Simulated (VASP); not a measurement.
# HgTe (P1) in VASP: relaxation of the atoms with PBE

Aim: the relaxation of the atoms of HgTe with PBE.

Program: VASP 6.6.1. These are calculated values, not measurements. Logs are shortened: lines on timing, memory, paths and dates and some standing lists are left out, and cuts for length are marked.

## 1. The cell of the first run

The typed cell holds 2 atoms: a = 4.497 Å, b = 4.497 Å, c = 4.497 Å, α = 60.00°, β = 60.00°, γ = 60.00°.

## 2. Relaxation of the atoms, PBE (atoms moved at random)

INCAR reads:

```
SYSTEM = HgTe
PREC = Accurate
ENCUT = 520
EDIFF = 1E-6
ISMEAR = -1
SIGMA = 0.05
LREAL = .False.
LASPH = .True.
NELM = 80
ALGO = Normal
ISIF = 2
LWAVE = .False.
LCHARG = .False.
GGA = PE
IBRION = 2
NSW = 80
EDIFFG = -0.005
```

KPOINTS reads:

```
Automatic mesh
0
Gamma
  7 7 7
  0 0 0
```

POSCAR reads:

```
HgTe
1.0
    4.4971991300      0.0000000000      0.0000000000
    2.2485995650      3.8946886925      0.0000000000
    2.2485995650      1.2982295642      3.6719477134
Hg Te
1 1
Direct
    0.9743270000      0.0331900000      0.9904800000
    0.4866100000      0.5010790000      0.5095520000
```

Potentials or basis: VASP PAW PBE potentials, release 64 (Hg, Te).

Run with:

```
> cat potpaw_PBE.64/Hg/POTCAR potpaw_PBE.64/Te/POTCAR > POTCAR
> mpirun -np 1 vasp_std > vasp.out
```

OUTCAR:

```text
SYSTEM = HgTe
   PREC = Accurate
   ENCUT = 520
   EDIFF = 1E-6
   ISMEAR = -1
   LREAL = .False.
   LASPH = .True.
   NELM = 80
   ISIF = 2
   GGA = PE
   IBRION = 2
   NSW = 80
   EDIFFG = -0.005

 ion  position               nearest neighbor table
   1  0.974  0.033  0.990-   2 3.08   2 3.12   2 3.14   2 3.22   2 3.24   2 3.28
   2  0.487  0.501  0.510-   1 3.08   1 3.12   1 3.14   1 3.22   1 3.24   1 3.28

  LATTYP: Found a face centered cubic cell.
 ALAT       =     6.3600000024

  Lattice vectors:

 A1 = (   4.4971991300,   0.0000000000,   0.0000000000)
 A2 = (   2.2485995650,   3.8946886925,   0.0000000000)
 A3 = (   2.2485995650,   1.2982295642,   3.6719477134)

Analysis of symmetry for initial positions (statically):
=====================================================================
 Subroutine PRICEL returns:
 Original cell was already a primitive cell.

 Routine SETGRP: Setting up the symmetry group for a
 face centered cubic supercell.

 Subroutine GETGRP returns: Found  1 space group operations
 (whereof  1 operations were pure point group operations)
 out of a pool of 48 trial point group operations.

The static configuration has the point symmetry C_1 .

Analysis of symmetry for dynamics (positions and initial velocities):
=====================================================================
 Subroutine PRICEL returns:
 Original cell was already a primitive cell.

 Routine SETGRP: Setting up the symmetry group for a
 face centered cubic supercell.

 Subroutine GETGRP returns: Found  1 space group operations
 (whereof  1 operations were pure point group operations)
 out of a pool of 48 trial point group operations.

The dynamic configuration has the point symmetry C_1 .

 Subroutine INISYM returns: Found  1 space group operations
 (whereof  1 operations are pure point group operations),
 and found     1 'primitive' translations

----------------------------------------------------------------------------------------

                                     Primitive cell

  volume of cell :      64.3149

  direct lattice vectors                    reciprocal lattice vectors
     4.497199130  0.000000000  0.000000000     0.222360623 -0.128379966 -0.090778344
     2.248599565  3.894688692  0.000000000     0.000000000  0.256759931 -0.090778344
     2.248599565  1.298229564  3.671947713     0.000000000  0.000000000  0.272335033

  length of vectors
     4.497199130  4.497199130  4.497199130     0.272335033  0.272335033  0.272335033

  position of ions in fractional coordinates (direct lattice)
     0.974327000  0.033190000  0.990480000
     0.486610000  0.501079000  0.509552000

[... 100 lines left out ...]
   LORBIT       =      0    0 simple, 1 ext, 2 COOP (PROOUT), +10 PAW based schemes
   GGA     = PE    functional components
   LHFCALC =     F    Hartree Fock is set to
   AEXX    =    0.0000 exact exchange contribution
   IVDW    =     0    specifies the selected vdW correction
   LEPSILON=     F    determine dielectric tensor
   LRPA    =     F    only Hartree local field effects (RPA)
 conjugate gradient relaxation of ions
 non-spin polarized calculation
  energy-cutoff  :      520.00
  volume of cell :       64.31
 maximum number of plane-waves:      1759
 NGX is ok and might be reduce to    36
   NGX = 17   NGY = 17   NGZ = 17

--------------------------------------- Ionic step        1  -------------------------------------------

 number of electron      18.0000000 magnetization

 Free energy of the ion-electron system (eV)
  ---------------------------------------------------
  ext. energy  EPLUGINS =         0.00000000
  ---------------------------------------------------
  free energy    TOTEN  =        -3.27769342 eV

  energy without entropy =       -3.26897851  energy(sigma->0) =       -3.27333596

------------------------ aborting loop because EDIFF is reached ----------------------------------------

  FORCE on cell =-STRESS in cart. coord.  units (eV):
  Direction    XX          YY          ZZ          XY          YZ          ZX
  --------------------------------------------------------------------------------------
  -------------------------------------------------------------------------------------
  Total       -1.3760570     -1.4346014     -1.4048078     -0.0185500     -0.0217874      0.0290300
  in kB      -34.2795932    -35.7380193    -34.9958180     -0.4621066     -0.5427560      0.7231805
  external PRESSURE =     -35.0044768 kB  Pullay stress =       0.0000000 kB
[... 167 lines left out ...]
--------------------------------------- Ionic step        6  -------------------------------------------

 number of electron      18.0000000 magnetization

 Free energy of the ion-electron system (eV)
  ---------------------------------------------------
  ext. energy  EPLUGINS =         0.00000000
  ---------------------------------------------------
  free energy    TOTEN  =        -3.28276496 eV

  energy without entropy =       -3.27425052  energy(sigma->0) =       -3.27850774

 E-fermi :   3.1075     XC(G=0):  -9.2807

 val. band max:        3.0911204550   @ k =   0.0000  -0.1429   0.1429
 cond. band min:       3.1993569691   @ k =   0.0000   0.0000   0.4286
 fundamental gap:      0.1082365141
 Fermi energy:         3.1074832359

 k-point     1 :       0.0000    0.0000    0.0000
  band No.  band energies     occupation
      1      -8.1726      2.00000
      2      -3.1972      2.00000
      3      -3.1972      2.00000
      4      -3.1473      2.00000
      5      -3.1472      2.00000
      6      -3.1472      2.00000
      7       1.6984      2.00000
      8       2.5442      1.99997
      9       2.5442      1.99997
     10       2.5443      1.99997
     11      10.5510      0.00000
     12      10.5534      0.00000
     13      10.5551      0.00000
[... 354 lines left out ...]
  band No.  band energies     occupation
      1      -7.7468      2.00000
      2      -3.3697      2.00000
      3      -3.2372      2.00000
      4      -3.1869      2.00000
      5      -3.0956      2.00000
      6      -3.0744      2.00000
      7      -0.5041      2.00000
      8       2.2571      2.00000
      9       2.4618      2.00000
     10       4.6409      0.00000
     11       7.4206      0.00000
     12       8.8690      0.00000
     13       9.4000      0.00000

 [... further k-points ...]

------------------------ aborting loop because EDIFF is reached ----------------------------------------

  FORCE on cell =-STRESS in cart. coord.  units (eV):
  Direction    XX          YY          ZZ          XY          YZ          ZX
  --------------------------------------------------------------------------------------
  -------------------------------------------------------------------------------------
  Total       -1.4710023     -1.4710727     -1.4710859     -0.0000464     -0.0000118     -0.0000394
  in kB      -36.6448182    -36.6465723    -36.6469015     -0.0011556     -0.0002938     -0.0009822
  external PRESSURE =     -36.6460973 kB  Pullay stress =       0.0000000 kB
[... 17 lines left out ...]
  FREE ENERGIE OF THE ION-ELECTRON SYSTEM (eV)
  ---------------------------------------------------
  free  energy   TOTEN  =        -3.2827649599 eV

  energy  without entropy=       -3.2742505151  energy(sigma->0) =       -3.27850774

 reached required accuracy - stopping structural energy minimisation
```

OSZICAR:

```text
N       E                     dE             d eps       ncg     rms          rms(c)
DAV:   1     0.104573622882E+03    0.10457E+03   -0.81904E+03  4480   0.121E+03
DAV:   2     0.736211756578E+00   -0.10384E+03   -0.97975E+02  4922   0.264E+02
DAV:   3    -0.342543223081E+01   -0.41616E+01   -0.41115E+01  5437   0.545E+01
[... 38 lines left out ...]
DAV:   1    -0.328059487179E+01    0.13748E-02   -0.57018E+00  4512   0.165E+01    0.242E-01
DAV:   2    -0.328275055691E+01   -0.21557E-02   -0.22431E-02  5052   0.132E+00    0.557E-02
DAV:   3    -0.328275889864E+01   -0.83417E-05   -0.12873E-04  4981   0.105E-01    0.367E-02
DAV:   4    -0.328276447414E+01   -0.55755E-05   -0.19801E-05  4987   0.362E-02    0.666E-03
DAV:   5    -0.328276495989E+01   -0.48576E-06   -0.77187E-07  3141   0.651E-03
   6 F= -.32827650E+01 E0= -.32785077E+01  d E =-.507154E-02
```

CONTCAR:

```text
HgTe
   1.00000000000000
     4.4971991300000003    0.0000000000000000    0.0000000000000000
     2.2485995650000001    3.8946886924999999    0.0000000000000000
     2.2485995650000001    1.2982295641999999    3.6719477133999998
  Hg              Te
     1     1
Direct
     0.9806775629418424    0.0174980445050963    0.0002335129819874
     0.4802594370581588    0.5167709554948985    0.4997984870180099

  0.00000000E+00  0.00000000E+00  0.00000000E+00
  0.00000000E+00  0.00000000E+00  0.00000000E+00
```

Run time: 9.2 min. Hardware: 1 thread of Intel Xeon Platinum 8375C at 2.90GHz (Ice Lake), shared host; peak memory 0.32 GiB.

Results:

| Property | Result |
| --- | --- |
| Free energy | -3.2828 eV |
| Energy gained by relaxing | 2.5 meV/atom |
| Ionic steps | 6 |
| Pressure after relaxing | -3.7 GPa |
| Largest force after relaxing | 0.004 eV/Å |
| Band gap on the k mesh | zero (band 9 reaches 3.25 eV, above the bottom of band 10 at 1.34 eV) |

Forces on the atoms (eV/Å):
```
Hg  -0.003 -0.002 -0.001
Te   0.003  0.002  0.001
```

Step by step:
```csv
step,energy change (eV),largest force (eV/Å),pressure (GPa)
1,0.0000,0.0822,-3.50
2,-0.0006,0.0769,-3.52
3,-0.0023,0.0607,-3.57
4,-0.0044,0.0295,-3.64
5,-0.0043,0.0329,-3.64
6,-0.0051,0.0038,-3.66
```

Final structure:
```
CELL_PARAMETERS angstrom
4.49720 0.00000 0.00000
2.24860 3.89469 0.00000
2.24860 1.29823 3.67195
ATOMIC_POSITIONS crystal
Hg 0.98068 0.01750 0.00023
Te 0.48026 0.51677 0.49980
```

Levels at points of the mesh, in eV from the Fermi level:
| k point | band 7 | band 8 | band 9 | band 10 | band 11 | band 12 |
| --- | --- | --- | --- | --- | --- | --- |
| (0.00, 0.00, 0.00) | -1.41 | -0.56 | -0.56 | -0.56 | 7.44 | 7.45 |

Caveat: the cell differs from its parent crystal (atoms moved at random); spin-orbit coupling is left out, which moves the levels of the heavy elements.
